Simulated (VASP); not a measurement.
# ScAuSe2 (R-3m) in VASP: further runs

ScAuSe2 is run at these levels: PBEsol; tasks: relaxation of cell and atoms.

Program: VASP 6.6.1. These are calculated values, not measurements. Logs are shortened: lines on timing, memory, paths and dates and some standing lists are left out, and cuts for length are marked.

## (1) The cell of the first run

It takes space group R-3m (No. 166, trigonal). Conventional cell: a = 3.756 Å, b = 3.756 Å, c = 19.845 Å, α = 90.00°, β = 90.00°, γ = 120.00°. Within 3.4 Å of Sc (site symmetry -3m) lie 6 Se at 2.61 Å. Se (site symmetry 3m) has 3 Sc at 2.61 Å and 3 Au at 2.86 Å within 3.4 Å. Within 3.8 Å of Au (site symmetry -3m) lie 6 Se at 2.86 Å and 6 Au at 3.76 Å.

## (2) Relaxation of cell and atoms, PBEsol

File INCAR:

```
SYSTEM = ScAuSe2
PREC = Accurate ; ENCUT = 600
EDIFF = 1E-7 ; ISMEAR = 0
SIGMA = 0.1 ; LREAL = .False.
LASPH = .True. ; NELM = 100
ALGO = Normal ; ISIF = 3
LWAVE = .False. ; LCHARG = .False.
GGA = PS ; IBRION = 2
NSW = 100 ; EDIFFG = -0.05
```

File KPOINTS:

```
regular mesh
0
Gamma
  6 6 6
  0 0 0
```

File POSCAR:

```
ScAuSe2
1.0
    1.8779020502      1.0842072542      6.6150587500
   -1.8779020502      1.0842072542      6.6150587500
    0.0000000000     -2.1684145084      6.6150587500
Sc Se Au
1 2 1
Direct
    0.5000000000      0.5000000000      0.5000000000
    0.2395800000      0.2395800000      0.2395800000
    0.7604200000      0.7604200000      0.7604200000
    0.0000000000      0.0000000000      0.0000000000
```

Potentials or basis: VASP PAW PBE potentials, release 64 (Sc_sv, Se, Au).

Run with:

```sh
> cat potpaw_PBE.64/Sc_sv/POTCAR potpaw_PBE.64/Se/POTCAR potpaw_PBE.64/Au/POTCAR > POTCAR
> mpirun -np 1 vasp_std > vasp.out
```

OUTCAR:

```text
SYSTEM = ScAuSe2
   PREC = Accurate
   ENCUT = 600
   EDIFF = 1E-7
   ISMEAR = 0
   LREAL = .False.
   LASPH = .True.
   NELM = 100
   ISIF = 3
   GGA = PS
   IBRION = 2
   NSW = 100
   EDIFFG = -0.05

 ion  position               nearest neighbor table
   1  0.500  0.500  0.500-   2 2.61   2 2.61   3 2.61   3 2.61   2 2.61   3 2.61
   2  0.240  0.240  0.240-   1 2.61   1 2.61   1 2.61   4 2.86   4 2.86   4 2.86
   3  0.760  0.760  0.760-   1 2.61   1 2.61   1 2.61   4 2.86   4 2.86   4 2.86
   4  0.000  0.000  0.000-   3 2.86   3 2.86   2 2.86   2 2.86   3 2.86   2 2.86

  LATTYP: Found a trigonal (rhomboedric) cell.
 ALAT       =     6.9613952442
 COS(alpha) =     0.8544596941

  Lattice vectors:

 A1 = (   1.8779020502,   1.0842072542,   6.6150587500)
 A2 = (  -1.8779020502,   1.0842072542,   6.6150587500)
 A3 = (   0.0000000000,  -2.1684145084,   6.6150587500)

Analysis of symmetry for initial positions (statically):
=====================================================================
 Subroutine PRICEL returns:
 Original cell was already a primitive cell.

 Routine SETGRP: Setting up the symmetry group for a
 trigonal (rhombohedral) supercell.

 Subroutine GETGRP returns: Found 12 space group operations
 (whereof 12 operations were pure point group operations)
 out of a pool of 12 trial point group operations.

The static configuration has the point symmetry D_3d.

Analysis of symmetry for dynamics (positions and initial velocities):
=====================================================================
 Subroutine PRICEL returns:
 Original cell was already a primitive cell.

 Routine SETGRP: Setting up the symmetry group for a
 trigonal (rhombohedral) supercell.

 Subroutine GETGRP returns: Found 12 space group operations
 (whereof 12 operations were pure point group operations)
 out of a pool of 12 trial point group operations.

The dynamic configuration has the point symmetry D_3d.

 Subroutine INISYM returns: Found 12 space group operations
 (whereof 12 operations are pure point group operations),
 and found     1 'primitive' translations

----------------------------------------------------------------------------------------

                                     Primitive cell

  volume of cell :      80.8109

  direct lattice vectors                    reciprocal lattice vectors
     1.877902050  1.084207254  6.615058750     0.266254568  0.153722147  0.050390079
    -1.877902050  1.084207254  6.615058750    -0.266254568  0.153722147  0.050390079
     0.000000000 -2.168414508  6.615058750     0.000000000 -0.307444294  0.050390079

  length of vectors
     6.961395244  6.961395244  6.961395244     0.311546391  0.311546391  0.311546391

  position of ions in fractional coordinates (direct lattice)
     0.500000000  0.500000000  0.500000000
     0.239580000  0.239580000  0.239580000
     0.760420000  0.760420000  0.760420000
     0.000000000  0.000000000  0.000000000

  ion indices of the primitive-cell ions
   primitive index   ion index
                 1           1
                 2           2
                 3           3
                 4           4

----------------------------------------------------------------------------------------

 KPOINTS: regular mesh

Automatic generation of k-mesh.
 Grid dimensions read from file:
 generate k-points for:    6    6    6

 Generating k-lattice:

  Cartesian coordinates                     Fractional coordinates (reciprocal lattice)
     0.044375761  0.025620358  0.008398347     0.166666667  0.000000000  0.000000000
    -0.044375761  0.025620358  0.008398347     0.000000000  0.166666667  0.000000000
     0.000000000 -0.051240716  0.008398347     0.000000000  0.000000000  0.166666667

  Length of vectors
     0.051924398  0.051924398  0.051924398

  Shift w.r.t. Gamma in fractional coordinates (k-lattice)
     0.000000000  0.000000000  0.000000000

 Subroutine IBZKPT returns following result:
 ===========================================

 Found     32 irreducible k-points:

 Following reciprocal coordinates:
            Coordinates               Weight
  0.000000  0.000000  0.000000      1.000000
  0.166667 -0.000000  0.000000      6.000000
  0.333333  0.000000  0.000000      6.000000
  0.500000  0.000000  0.000000      3.000000
  0.166667  0.166667  0.000000      6.000000
  0.333333  0.166667  0.000000     12.000000
[... 16 lines left out ...]
  0.500000  0.500000  0.166667      6.000000
 -0.333333  0.500000  0.166667     12.000000
 [... further k-points ...]
   k-points           NKPTS =     32   k-points in BZ     NKDIM =     32   number of bands    NBANDS=     21
   number of dos      NEDOS =    301   number of ions     NIONS =      4
   total plane-waves  NPLWV = 175616
   dimension x,y,z NGX =    56 NGY =   56 NGZ =   56
   dimension x,y,z NGXF=   112 NGYF=  112 NGZF=  112
   ions per type =               1   2   1
   NGX,Y,Z   is equivalent  to a cutoff of  13.37, 13.37, 13.37 a.u.
   NGXF,Y,Z  is equivalent  to a cutoff of  26.75, 26.75, 26.75 a.u.
 SYSTEM =  ScAuSe2
   PREC   = accura    normal or accurate (medium, high low for compatibility)
   ISTART =      0    job   : 0-new  1-cont  2-samecut
   ICHARG =      2    charge: 1-file 2-atom 10-const
   ISPIN  =      1    spin polarized calculation?
   LNONCOLLINEAR =      F non collinear calculations
   LSORBIT =      F    spin-orbit coupling
   LASPH  =      T    aspherical Exc in radial PAW
   ENCUT  =  600.0 eV  44.10 Ry    6.64 a.u.  13.90 13.90 13.90*2*pi/ulx,y,z
   NELM   =    100;   NELMIN=  2; NELMDL= -5     # of ELM steps
   EDIFF  = 0.1E-06   stopping-criterion for ELM
   LREAL  =      F    real-space projection
   EDIFFG = -.5E-01   stopping-criterion for IOM
   NSW    =    100    number of steps for IOM
   IBRION =      2    ionic relax: 0-MD 1-quasi-New 2-CG
   NFREE  =      1    steps in history (QN), initial steepest desc. (CG)
   ISIF   =      3    stress and relaxation
   ISYM   =      2    0-nonsym 1-usesym 2-fastsym
   POTIM  = 0.5000    time-step for ionic-motion
   TEBEG  =    0.0;   TEEND  =   0.0 temperature during run
   PSTRESS=    0.0 pullay stress
   NELECT =      34.0000    total number of electrons
   NUPDOWN=      -1.0000    fix difference up-down
   EMIN   =  10.00;   EMAX   =-10.00  energy-range for DOS
   EFERMI =   0.00;   METHOD = LEGACY
   ISMEAR =     0;   SIGMA  =   0.10  broadening in eV -4-tet -1-fermi 0-gaus
   EFERMI_NEDOS =   21; number of points for ismear=-14 and -15
   IALGO  =     38    algorithm
   IMIX   =      4    mixing-type and parameters
     AMIX     =   0.40;   BMIX     =  1.00
     AMIX_MAG =   1.60;   BMIX_MAG =  1.00
  volume/ion in A,a.u.               =      20.20       136.33
  Fermi-wavevector in a.u.,A,eV,Ry     =   1.226717  2.318159 20.474520  1.504835
  Thomas-Fermi vector in A             =   2.361707
   LORBIT       =      0    0 simple, 1 ext, 2 COOP (PROOUT), +10 PAW based schemes
   GGA     = PS    functional components
   LHFCALC =     F    Hartree Fock is set to
   AEXX    =    0.0000 exact exchange contribution
   IVDW    =     0    specifies the selected vdW correction
   LEPSILON=     F    determine dielectric tensor
   LRPA    =     F    only Hartree local field effects (RPA)
 conjugate gradient relaxation of ions
 non-spin polarized calculation
 Gauss-broadening in eV      SIGMA  =   0.10
  energy-cutoff  :      600.00
  volume of cell :       80.81
 maximum number of plane-waves:      2717
   NGX = 27   NGY = 27   NGZ = 27

--------------------------------------- Ionic step        1  -------------------------------------------

 number of electron      34.0000002 magnetization

 Free energy of the ion-electron system (eV)
  ---------------------------------------------------
  ext. energy  EPLUGINS =         0.00000000
  ---------------------------------------------------
  free energy    TOTEN  =       -21.15208623 eV

  energy without entropy =      -21.15078465  energy(sigma->0) =      -21.15143544

------------------------ aborting loop because EDIFF is reached ----------------------------------------

  FORCE on cell =-STRESS in cart. coord.  units (eV):
  Direction    XX          YY          ZZ          XY          YZ          ZX
  --------------------------------------------------------------------------------------
  -------------------------------------------------------------------------------------
  Total        3.6200071      3.6200071      1.8292909      0.0000000     -0.0000000      0.0000000
  in kB       71.7711341     71.7711341     36.2679627      0.0000000     -0.0000000      0.0000000
  external PRESSURE =      59.9367436 kB  Pullay stress =       0.0000000 kB
[... 289 lines left out ...]
  energy  without entropy=      -21.4733922913  energy(sigma->0) =      -21.47341759

--------------------------------------- Ionic step        9  -------------------------------------------

 number of electron      34.0000001 magnetization

 Free energy of the ion-electron system (eV)
  ---------------------------------------------------
  ext. energy  EPLUGINS =         0.00000000
  ---------------------------------------------------
  free energy    TOTEN  =       -21.47425277 eV

  energy without entropy =      -21.47422703  energy(sigma->0) =      -21.47423990

 E-fermi :   5.7836     XC(G=0): -10.6916

 val. band max:        5.5906139135   @ k =   0.5000   0.5000   0.5000
 cond. band min:       5.9858109475   @ k =   0.5000   0.5000   0.0000
 fundamental gap:      0.3951970340
 Fermi energy:         5.7835773326

 k-point     1 :       0.0000    0.0000    0.0000
  band No.  band energies     occupation
      1     -44.6513      2.00000
      2     -23.4070      2.00000
      3     -23.3226      2.00000
      4     -23.3226      2.00000
      5      -8.6495      2.00000
      6      -7.3314      2.00000
[... 550 lines left out ...]
      5      -7.5534      2.00000
      6      -7.5216      2.00000
[... 13 lines left out ...]
     20       7.3407      0.00000
     21       7.5613      0.00000

 [... further k-points ...]

------------------------ aborting loop because EDIFF is reached ----------------------------------------

  FORCE on cell =-STRESS in cart. coord.  units (eV):
  Direction    XX          YY          ZZ          XY          YZ          ZX
  --------------------------------------------------------------------------------------
  -------------------------------------------------------------------------------------
  Total        0.0336295      0.0336295      0.0531753      0.0000000      0.0000000      0.0000000
  in kB        0.6427326      0.6427326      1.0162947      0.0000000      0.0000000      0.0000000
  external PRESSURE =       0.7672533 kB  Pullay stress =       0.0000000 kB
[... 19 lines left out ...]
  FREE ENERGIE OF THE ION-ELECTRON SYSTEM (eV)
  ---------------------------------------------------
  free  energy   TOTEN  =       -21.4742527657 eV

  energy  without entropy=      -21.4742270311  energy(sigma->0) =      -21.47423990

 reached required accuracy - stopping structural energy minimisation
```

Wall time 18 min (1 thread of Intel Xeon Platinum 8488C (Sapphire Rapids), shared host); peak memory 0.54 GiB.

Results:

- Free energy: -21.4743 eV
- Relaxed volume: 20.96 Å³/atom
- Relaxed cell: a = 6.518 Å, b = 6.518 Å, c = 6.518 Å, α = 35.59°, β = 35.59°, γ = 35.59°
- Space group after relaxing (to 0.05 Å): R-3m (No. 166)
- Energy gained by relaxing: 80.5 meV/atom
- Ionic steps: 9
- Pressure after relaxing: 0.1 GPa
- Largest force after relaxing: 0.045 eV/Å
- Band gap on the k mesh: 0.40 eV, indirect (least direct gap 0.83 eV)

Forces in eV/Å, atoms in the order of the input:
```
Sc   0.000  0.000  0.000
Se   0.000  0.000 -0.045
Se   0.000  0.000  0.045
Au   0.000  0.000  0.000
```

The path:
```csv
step,energy change (eV),largest force (eV/Å),pressure (GPa),volume (Å³)
1,0.0000,1.2496,5.99,80.81
2,-0.1457,0.3234,-3.95,89.96
3,-0.1717,0.5524,-1.55,87.20
4,-0.2354,0.3887,-1.03,86.09
5,-0.3066,0.0943,0.94,83.27
6,-0.3149,0.1610,-0.86,84.85
7,-0.3154,0.1480,-0.51,84.53
8,-0.3214,0.0793,-0.12,84.07
9,-0.3222,0.0453,0.08,83.83
```

Final structure:
```xyz
4
Lattice="1.9920 1.1501 6.0985 -1.9920 1.1501 6.0985 0.0000 -2.3002 6.0985" Properties=species:S:1:pos:R:3 pbc="T T T"
Sc    0.0000    0.0000    9.1478
Se    0.0000    0.0000    4.5291
Se    0.0000    0.0000   13.7665
Au    0.0000    0.0000    0.0000
```

Levels at points of the mesh, in eV from the valence-band top:
```
           k point  band 14  band 15  band 16  band 17  band 18  band 19  band 20  band 21
(0.00, 0.00, 0.00)    -1.81    -1.49    -1.49    -1.06     0.83     1.00     1.00     1.55
(0.50, 0.00, 0.00)    -3.23    -2.97    -0.94    -0.75     0.61     1.69     1.76     2.32
(0.50, 0.50, 0.00)    -3.03    -2.56    -1.31    -0.64     0.40     1.01     1.76     1.80
(0.50, 0.50, 0.50)    -3.05    -3.05     0.00     0.00     0.83     0.83     0.97     2.76
```

Caveat: the PAW data sets were made with another functional, which shifts forces and pressure a little; spin-orbit coupling is left out, which moves the levels of the heavy elements; the relaxation stopped at a loose force limit of 0.05 eV/Å, so its end isn't a converged minimum. A k mesh can miss the band edges.

(Continued in part 2 of 2.)
